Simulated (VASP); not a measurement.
# NbTe4 (P4/mcc) in VASP: notebook

The runs below take NbTe4 through single point, with LDA.

All numbers are computed with VASP 6.6.1; they aren't measurements. Logs are shortened: lines on timing, memory, paths and dates and some standing lists are left out, and cuts for length are marked.

### 1 The cell of the first run

The structure is tetragonal, space group P4/mcc (No. 124). Conventional cell: a = 6.499 Å, b = 6.499 Å, c = 6.837 Å, α = 90.00°, β = 90.00°, γ = 90.00°. Nb (site symmetry 422) has 8 Te at 2.90 Å and 2 Nb at 3.42 Å within 3.8 Å. Within 3.9 Å of Te (site symmetry m) lie 9 Te at 2.87 to 3.89 Å and 2 Nb at 2.90 Å.

### 2 Single point, LDA

Contents of INCAR:

```
ALGO     = Normal         # electronic algorithm
EDIFF    = 1E-6           # SCF threshold, eV
ENCUT    = 500            # plane-wave cutoff, eV
GGA_COMPAT= False        
ISIF     = 2              # what is computed and relaxed
ISMEAR   = 0              # smearing method
LASPH    = True           # aspherical terms in the spheres
LCHARG   = False          # write CHGCAR
LREAL    = False          # projectors in reciprocal space
LWAVE    = False          # write WAVECAR
NBANDS   = 48             # bands
NELM     = 120            # most SCF steps
PREC     = Accurate       # precision mode
SIGMA    = 0.1            # smearing width, eV
```

Contents of KPOINTS:

```
k-points
0
Gamma
  4 4 4
```

Contents of POSCAR:

```
NbTe4
1.0
    6.4990000000      0.0000000000      0.0000000000
    0.0000000000      6.4990000000      0.0000000000
    0.0000000000      0.0000000000      6.8370000000
Nb Te
2 8
Direct
    0.0000000000      0.0000000000      0.2500000000
    0.0000000000      0.0000000000      0.7500000000
    0.1425000000      0.3316000000      0.0000000000
    0.6684000000      0.1425000000      0.0000000000
    0.8575000000      0.6684000000      0.0000000000
    0.3316000000      0.8575000000      0.0000000000
    0.8575000000      0.3316000000      0.5000000000
    0.3316000000      0.1425000000      0.5000000000
    0.1425000000      0.6684000000      0.5000000000
    0.6684000000      0.8575000000      0.5000000000
```

Potentials or basis: VASP PAW LDA potentials, release 64 (Nb_sv, Te).

Launch:

```
> cat potpaw_LDA.64/Nb_sv/POTCAR potpaw_LDA.64/Te/POTCAR > POTCAR
> mpirun -np 1 vasp_std > vasp.out
```

OUTCAR:

```text
EDIFF = 1E-6
   ENCUT = 500
   ISIF = 2
   ISMEAR = 0
   LASPH = True
   LREAL = False
   NELM = 120
   PREC = Accurate

 ion  position               nearest neighbor table
   1  0.000  0.000  0.250-   3 2.90   4 2.90   5 2.90   6 2.90   7 2.90   8 2.90   9 2.90  10 2.90

   2  0.000  0.000  0.750-   3 2.90   4 2.90   5 2.90   6 2.90   7 2.90   8 2.90   9 2.90  10 2.90

   3  0.142  0.332  0.000-   5 2.87   2 2.90   1 2.90   4 3.32   6 3.32   6 3.63   4 3.63
   4  0.668  0.142  0.000-   6 2.87   2 2.90   1 2.90   5 3.32   3 3.32   5 3.63   3 3.63
   5  0.858  0.668  0.000-   3 2.87   2 2.90   1 2.90   4 3.32   6 3.32   4 3.63   6 3.63
   6  0.332  0.858  0.000-   4 2.87   2 2.90   1 2.90   3 3.32   5 3.32   5 3.63   3 3.63
   7  0.858  0.332  0.500-   9 2.87   2 2.90   1 2.90   8 3.32  10 3.32  10 3.63   8 3.63
   8  0.332  0.142  0.500-  10 2.87   2 2.90   1 2.90   9 3.32   7 3.32   9 3.63   7 3.63
   9  0.142  0.668  0.500-   7 2.87   2 2.90   1 2.90   8 3.32  10 3.32  10 3.63   8 3.63
  10  0.668  0.858  0.500-   8 2.87   2 2.90   1 2.90   7 3.32   9 3.32   7 3.63   9 3.63

  LATTYP: Found a simple tetragonal cell.
 ALAT       =     6.4990000000
 C/A-ratio  =     1.0520080012

  Lattice vectors:

 A1 = (   6.4990000000,   0.0000000000,   0.0000000000)
 A2 = (   0.0000000000,   6.4990000000,   0.0000000000)
 A3 = (   0.0000000000,   0.0000000000,   6.8370000000)

Analysis of symmetry for initial positions (statically):
=====================================================================
 Subroutine PRICEL returns:
 Original cell was already a primitive cell.

 Routine SETGRP: Setting up the symmetry group for a
 simple tetragonal supercell.

 Subroutine GETGRP returns: Found 16 space group operations
 (whereof  8 operations were pure point group operations)
 out of a pool of 16 trial point group operations.

The static configuration has the point symmetry C_4h.
 The point group associated with its full space group is D_4h.

Analysis of symmetry for dynamics (positions and initial velocities):
=====================================================================
 Subroutine PRICEL returns:
 Original cell was already a primitive cell.

 Routine SETGRP: Setting up the symmetry group for a
 simple tetragonal supercell.

 Subroutine GETGRP returns: Found 16 space group operations
 (whereof  8 operations were pure point group operations)
 out of a pool of 16 trial point group operations.

The dynamic configuration has the point symmetry C_4h.
 The point group associated with its full space group is D_4h.

 Subroutine INISYM returns: Found 16 space group operations
 (whereof  8 operations are pure point group operations),
 and found     1 'primitive' translations

----------------------------------------------------------------------------------------

                                     Primitive cell

  volume of cell :     288.7744

  direct lattice vectors                    reciprocal lattice vectors
     6.499000000  0.000000000  0.000000000     0.153869826  0.000000000  0.000000000
     0.000000000  6.499000000  0.000000000     0.000000000  0.153869826  0.000000000
     0.000000000  0.000000000  6.837000000     0.000000000  0.000000000  0.146262981

  length of vectors
     6.499000000  6.499000000  6.837000000     0.153869826  0.153869826  0.146262981

  position of ions in fractional coordinates (direct lattice)
     0.000000000  0.000000000  0.250000000
     0.000000000  0.000000000  0.750000000
     0.142500000  0.331600000  0.000000000
     0.668400000  0.142500000  0.000000000
     0.857500000  0.668400000  0.000000000
     0.331600000  0.857500000  0.000000000
     0.857500000  0.331600000  0.500000000
     0.331600000  0.142500000  0.500000000
     0.142500000  0.668400000  0.500000000
     0.668400000  0.857500000  0.500000000

  ion indices of the primitive-cell ions
   primitive index   ion index
                 1           1
                 2           2
                 3           3
                 4           4
                 5           5
                 6           6
                 7           7
                 8           8
                 9           9
                10          10

----------------------------------------------------------------------------------------

 KPOINTS: k-points

Automatic generation of k-mesh.
 Grid dimensions read from file:
 generate k-points for:    4    4    4

 Generating k-lattice:

  Cartesian coordinates                     Fractional coordinates (reciprocal lattice)
     0.038467457  0.000000000  0.000000000     0.250000000  0.000000000  0.000000000
     0.000000000  0.038467457  0.000000000     0.000000000  0.250000000  0.000000000
     0.000000000  0.000000000  0.036565745     0.000000000  0.000000000  0.250000000

  Length of vectors
     0.038467457  0.038467457  0.036565745

  Shift w.r.t. Gamma in fractional coordinates (k-lattice)
     0.000000000  0.000000000  0.000000000

 Subroutine IBZKPT returns following result:
 ===========================================

 Found     18 irreducible k-points:

 Following reciprocal coordinates:
            Coordinates               Weight
  0.000000  0.000000  0.000000      1.000000
  0.250000  0.000000  0.000000      4.000000
  0.500000  0.000000  0.000000      2.000000
  0.250000  0.250000  0.000000      4.000000
  0.500000  0.250000  0.000000      4.000000
  0.500000  0.500000  0.000000      1.000000
[... 10 lines left out ...]
  0.500000  0.250000  0.500000      4.000000
  0.500000  0.500000  0.500000      1.000000
   k-points           NKPTS =     18   k-points in BZ     NKDIM =     18   number of bands    NBANDS=     48
   number of dos      NEDOS =    301   number of ions     NIONS =     10
   total plane-waves  NPLWV = 115200
   dimension x,y,z NGX =    48 NGY =   48 NGZ =   50
   dimension x,y,z NGXF=    96 NGYF=   96 NGZF=  100
   ions per type =               2   8
   NGX,Y,Z   is equivalent  to a cutoff of  12.28, 12.28, 12.16 a.u.
   NGXF,Y,Z  is equivalent  to a cutoff of  24.56, 24.56, 24.32 a.u.
 SYSTEM =  unknown system
   PREC   = accura    normal or accurate (medium, high low for compatibility)
   ISTART =      0    job   : 0-new  1-cont  2-samecut
   ICHARG =      2    charge: 1-file 2-atom 10-const
   ISPIN  =      1    spin polarized calculation?
   LNONCOLLINEAR =      F non collinear calculations
   LSORBIT =      F    spin-orbit coupling
   LASPH  =      T    aspherical Exc in radial PAW
   ENCUT  =  500.0 eV  36.75 Ry    6.06 a.u.  11.85 11.85 12.47*2*pi/ulx,y,z
   NELM   =    120;   NELMIN=  2; NELMDL= -5     # of ELM steps
   EDIFF  = 0.1E-05   stopping-criterion for ELM
   LREAL  =      F    real-space projection
   EDIFFG = 0.1E-04   stopping-criterion for IOM
   NSW    =      0    number of steps for IOM
   IBRION =     -1    ionic relax: 0-MD 1-quasi-New 2-CG
   NFREE  =      0    steps in history (QN), initial steepest desc. (CG)
   ISIF   =      2    stress and relaxation
   ISYM   =      2    0-nonsym 1-usesym 2-fastsym
   POTIM  = 0.5000    time-step for ionic-motion
   TEBEG  =    0.0;   TEEND  =   0.0 temperature during run
   PSTRESS=    0.0 pullay stress
   NELECT =      74.0000    total number of electrons
   NUPDOWN=      -1.0000    fix difference up-down
   EMIN   =  10.00;   EMAX   =-10.00  energy-range for DOS
   EFERMI =   0.00;   METHOD = LEGACY
   ISMEAR =     0;   SIGMA  =   0.10  broadening in eV -4-tet -1-fermi 0-gaus
   EFERMI_NEDOS =   21; number of points for ismear=-14 and -15
   IALGO  =     38    algorithm
   IMIX   =      4    mixing-type and parameters
     AMIX     =   0.40;   BMIX     =  1.00
     AMIX_MAG =   1.60;   BMIX_MAG =  1.00
  volume/ion in A,a.u.               =      28.88       194.87
  Fermi-wavevector in a.u.,A,eV,Ry     =   1.039838  1.965010 14.711489  1.081264
  Thomas-Fermi vector in A             =   2.174387
   LORBIT       =      0    0 simple, 1 ext, 2 COOP (PROOUT), +10 PAW based schemes
   GGA     = CA    functional components
   LHFCALC =     F    Hartree Fock is set to
   AEXX    =    0.0000 exact exchange contribution
   IVDW    =     0    specifies the selected vdW correction
   LEPSILON=     F    determine dielectric tensor
   LRPA    =     F    only Hartree local field effects (RPA)
 non-spin polarized calculation
 Gauss-broadening in eV      SIGMA  =   0.10
  energy-cutoff  :      500.00
  volume of cell :      288.77
 maximum number of plane-waves:      7368
 NGX is ok and might be reduce to    48

 number of electron      73.9999993 magnetization

 Free energy of the ion-electron system (eV)
  ---------------------------------------------------
  ext. energy  EPLUGINS =         0.00000000
  ---------------------------------------------------
  free energy    TOTEN  =       -56.19585555 eV

  energy without entropy =      -56.17325633  energy(sigma->0) =      -56.18455594

 E-fermi :   7.4545     XC(G=0):  -9.9450

 val. band max:        7.4350685225   @ k =   0.2500   0.2500   0.0000
 cond. band min:       7.4558608366   @ k =   0.5000   0.2500   0.2500
 fundamental gap:      0.0207923141
 Fermi energy:         7.4545054186

 k-point     1 :       0.0000    0.0000    0.0000
  band No.  band energies     occupation
      1     -47.9076      2.00000
      2     -47.8946      2.00000
      3     -24.2720      2.00000
      4     -24.1453      2.00000
      5     -24.1453      2.00000
      6     -24.1174      2.00000
[... 40 lines left out ...]
     47       9.5970      0.00000
     48      10.4208      0.00000

 k-point     2 :       0.2500    0.0000    0.0000
  band No.  band energies     occupation
      1     -47.9076      2.00000
      2     -47.8946      2.00000
      3     -24.2720      2.00000
      4     -24.1454      2.00000
      5     -24.1453      2.00000
      6     -24.1175      2.00000
[... 40 lines left out ...]
     47       9.9723      0.00000
     48       9.9903      0.00000

 k-point     3 :       0.5000    0.0000    0.0000
  band No.  band energies     occupation
      1     -47.9076      2.00000
      2     -47.8946      2.00000
      3     -24.2719      2.00000
      4     -24.1455      2.00000
      5     -24.1453      2.00000
      6     -24.1175      2.00000
[... 40 lines left out ...]
     47       9.6999      0.00000
     48       9.7734      0.00000

 k-point     4 :       0.2500    0.2500    0.0000
  band No.  band energies     occupation
      1     -47.9076      2.00000
      2     -47.8946      2.00000
      3     -24.2719      2.00000
      4     -24.1454      2.00000
      5     -24.1454      2.00000
      6     -24.1175      2.00000
[... 652 lines left out ...]
     47       9.6491      0.00000
     48       9.6492      0.00000

 k-point    17 :       0.5000    0.2500    0.5000
  band No.  band energies     occupation
      1     -47.9011      2.00000
      2     -47.9011      2.00000
      3     -24.1744      2.00000
      4     -24.1744      2.00000
      5     -24.1315      2.00000
      6     -24.1315      2.00000
[... 40 lines left out ...]
     47       9.4860      0.00000
     48       9.4860      0.00000

 k-point    18 :       0.5000    0.5000    0.5000
  band No.  band energies     occupation
      1     -47.9011      2.00000
      2     -47.9011      2.00000
      3     -24.1744      2.00000
      4     -24.1744      2.00000
      5     -24.1315      2.00000
      6     -24.1315      2.00000
[... 40 lines left out ...]
     47       9.3804      0.00000
     48       9.3804      0.00000

------------------------ aborting loop because EDIFF is reached ----------------------------------------

  FORCE on cell =-STRESS in cart. coord.  units (eV):
  Direction    XX          YY          ZZ          XY          YZ          ZX
  --------------------------------------------------------------------------------------
  -------------------------------------------------------------------------------------
  Total       -3.9894411     -3.9894411     -5.2176262      0.0000000      0.0000000      0.0000000
  in kB      -22.1342077    -22.1342077    -28.9484219      0.0000000      0.0000000      0.0000000
  external PRESSURE =     -24.4056124 kB  Pullay stress =       0.0000000 kB

 VOLUME and BASIS-vectors are now :
 -----------------------------------------------------------------------------
  energy-cutoff  :      500.00
  volume of cell :      288.77
      direct lattice vectors                 reciprocal lattice vectors
     6.499000000  0.000000000  0.000000000     0.153869826  0.000000000  0.000000000
     0.000000000  6.499000000  0.000000000     0.000000000  0.153869826  0.000000000
     0.000000000  0.000000000  6.837000000     0.000000000  0.000000000  0.146262981

 POSITION                                       TOTAL-FORCE (eV/Angst)
 -----------------------------------------------------------------------------------
      0.00000      0.00000      1.70925         0.000000     -0.000000     -0.000000
      0.00000      0.00000      5.12775        -0.000000     -0.000000     -0.000000
      0.92611      2.15507      0.00000         0.040642     -0.524070     -0.000000
      4.34393      0.92611      0.00000         0.524070      0.040642     -0.000000
      5.57289      4.34393      0.00000        -0.040642      0.524070      0.000000
      2.15507      5.57289      0.00000        -0.524070     -0.040642      0.000000
      5.57289      2.15507      3.41850        -0.040642     -0.524070     -0.000000
      2.15507      0.92611      3.41850        -0.524070      0.040642      0.000000
      0.92611      4.34393      3.41850         0.040642      0.524070     -0.000000
      4.34393      5.57289      3.41850         0.524070     -0.040642     -0.000000
 -----------------------------------------------------------------------------------
    total drift:                               -0.000000      0.000000      0.000000

  FREE ENERGIE OF THE ION-ELECTRON SYSTEM (eV)
  ---------------------------------------------------
  free  energy   TOTEN  =       -56.1958555467 eV

  energy  without entropy=      -56.1732563342  energy(sigma->0) =      -56.18455594
```

Run time: 6.4 min. Hardware: 1 thread of Oxide Virtual Turin-like, shared host; peak memory 0.34 GiB.

What came out:

```yaml
Free_energy: -56.1959 eV
Pressure: -2.4 GPa
Largest_force: 0.526 eV/Å
Band_gap_on_the_k_mesh: zero (bands 37 and 38 overlap by 0.54 eV)
```

Forces in eV/Å, atoms in the order of the input:
```
Nb   0.000  0.000  0.000
Nb   0.000  0.000  0.000
Te   0.041 -0.524  0.000
Te   0.524  0.041  0.000
Te  -0.041  0.524  0.000
Te  -0.524 -0.041  0.000
Te  -0.041 -0.524  0.000
Te  -0.524  0.041  0.000
Te   0.041  0.524  0.000
Te   0.524 -0.041  0.000
```

Caveat: spin-orbit coupling is left out, which moves the levels of the heavy elements.

### 3 Single point, LDA

This run uses another cell than the first one, of 27.91 Å³/atom.

Contents of INCAR:

```
  PREC = Accurate
  ENCUT = 500
  EDIFF = 1E-6
  ISMEAR = 0
  SIGMA = 0.1
  LREAL = F
  LASPH = T
  NELM = 120
  ALGO = Normal
  ISIF = 2
  LWAVE = F
  LCHARG = F
  GGA = CA
  NBANDS = 48
  GGA_COMPAT = F
```

Contents of KPOINTS:

```
Automatic mesh
0
Gamma
  6 6 6
```

Contents of POSCAR:

```
NbTe4
1.0
    6.4427456593      0.0000000000      0.0000000000
    0.0000000000      6.4427456593      0.0000000000
    0.0000000000      0.0000000000      6.7244899410
Nb Te
2 8
Direct
    0.0000000000      0.0000000000      0.2500000000
    0.0000000000      0.0000000000      0.7500000000
    0.1459780003      0.3261575511      0.0000000000
    0.6738424489      0.1459780003      0.0000000000
    0.8540219997      0.6738424489      0.0000000000
    0.3261575511      0.8540219997      0.0000000000
    0.8540219997      0.3261575511      0.5000000000
    0.3261575511      0.1459780003      0.5000000000
    0.1459780003      0.6738424489      0.5000000000
    0.6738424489      0.8540219997      0.5000000000
```

Potentials or basis: VASP PAW LDA potentials, release 64 (Nb_sv, Te).

Launch:

```
> cat potpaw_LDA.64/Nb_sv/POTCAR potpaw_LDA.64/Te/POTCAR > POTCAR
> mpirun -np 1 vasp_std > vasp.out
```

It took 12 min on 1 thread of Oxide Virtual Turin-like, shared host; peak memory 0.48 GiB.

The run converged. Its results:

* Free energy: -56.3507 eV
* Pressure: 0.1 GPa
* Largest force: 0.022 eV/Å
* Band gap on the k mesh: zero (bands 37 and 38 overlap by 0.52 eV)

Forces on the atoms (eV/Å):
```
Nb   0.000  0.000  0.000
Nb   0.000  0.000  0.000
Te   0.022  0.000  0.000
Te   0.000  0.022  0.000
Te  -0.022  0.000  0.000
Te   0.000 -0.022  0.000
Te  -0.022  0.000  0.000
Te   0.000  0.022  0.000
Te   0.022  0.000  0.000
Te   0.000 -0.022  0.000
```

Stress tensor (GPa, compression positive):
```
0.11 0.00 0.00
0.00 0.11 0.00
0.00 0.00 0.03
```

Levels at points of the mesh, in eV from the Fermi level:
```csv
k point,band 33,band 34,band 35,band 36,band 37,band 38,band 39,band 40,band 41,band 42
"(0.00, 0.00, 0.00)",-1.49,-1.49,-1.43,-0.54,-0.07,0.88,0.88,1.22,1.40,1.62
"(0.50, 0.00, 0.00)",-1.58,-1.33,-1.31,-1.12,-0.26,0.53,0.62,0.92,0.95,1.23
"(0.50, 0.50, 0.00)",-1.90,-1.87,-1.73,-1.73,-1.18,0.05,0.93,1.07,1.52,1.79
"(0.00, 0.00, 0.50)",-2.26,-2.26,-0.94,-0.94,0.19,0.19,1.13,1.13,1.36,1.36
"(0.50, 0.00, 0.50)",-1.60,-1.60,-0.88,-0.88,0.33,0.33,0.51,0.51,0.53,0.53
"(0.50, 0.50, 0.50)",-1.84,-1.84,-1.84,-1.84,-0.19,-0.19,0.65,0.65,0.86,0.86
```

Caveat: spin-orbit coupling is left out, which moves the levels of the heavy elements.

### 4 Single point, LDA

This run uses another cell than the first one, of 27.91 Å³/atom.

Contents of INCAR:

```
SYSTEM = NbTe4
PREC = Accurate ; ENCUT = 500
EDIFF = 1E-6 ; ISMEAR = 0
SIGMA = 0.1 ; LREAL = .False.
LASPH = .True. ; NELM = 120
ALGO = Normal ; ISIF = 2
LWAVE = .False. ; LCHARG = .False.
NBANDS = 48 ; GGA_COMPAT = .False.
```

Contents of KPOINTS:

```
regular mesh
0
Gamma
  6 6 6
  0 0 0
```

POSCAR is that of step 3.

Launch:

```
> cat potpaw_LDA.64/Nb_sv/POTCAR potpaw_LDA.64/Te/POTCAR > POTCAR
> mpirun -np 1 vasp_std > vasp.out
```

It took 11 min on 1 thread of Oxide Virtual Turin-like, shared host; peak memory 0.48 GiB.

The run converged. Its results:

- Free energy: -56.3507 eV
- Pressure: 0.1 GPa
- Largest force: 0.022 eV/Å
- Band gap on the k mesh: zero (bands 37 and 38 overlap by 0.52 eV)

Forces on the atoms (eV/Å):
```
Nb   0.000  0.000  0.000
Nb   0.000  0.000  0.000
Te   0.022  0.000  0.000
Te   0.000  0.022  0.000
Te  -0.022  0.000  0.000
Te   0.000 -0.022  0.000
Te  -0.022  0.000  0.000
Te   0.000  0.022  0.000
Te   0.022  0.000  0.000
Te   0.000 -0.022  0.000
```

Stress tensor (GPa, compression positive):
```
0.11 0.00 0.00
0.00 0.11 0.00
0.00 0.00 0.03
```

Levels at points of the mesh, in eV from the Fermi level:
```tsv
k point	band 34	band 35	band 36	band 37	band 38	band 39	band 40	band 41
(0.00, 0.00, 0.00)	-1.49	-1.43	-0.54	-0.07	0.88	0.88	1.22	1.40
(0.50, 0.00, 0.00)	-1.33	-1.31	-1.12	-0.26	0.53	0.62	0.92	0.95
(0.50, 0.50, 0.00)	-1.87	-1.73	-1.73	-1.18	0.05	0.93	1.07	1.52
(0.00, 0.00, 0.50)	-2.26	-0.94	-0.94	0.19	0.19	1.13	1.13	1.36
(0.50, 0.00, 0.50)	-1.60	-0.88	-0.88	0.33	0.33	0.51	0.51	0.53
(0.50, 0.50, 0.50)	-1.84	-1.84	-1.84	-0.19	-0.19	0.65	0.65	0.86
```

Caveat: spin-orbit coupling is left out, which moves the levels of the heavy elements.

The gap in the log of VASP goes by the Fermi energy; the results here count the filled bands.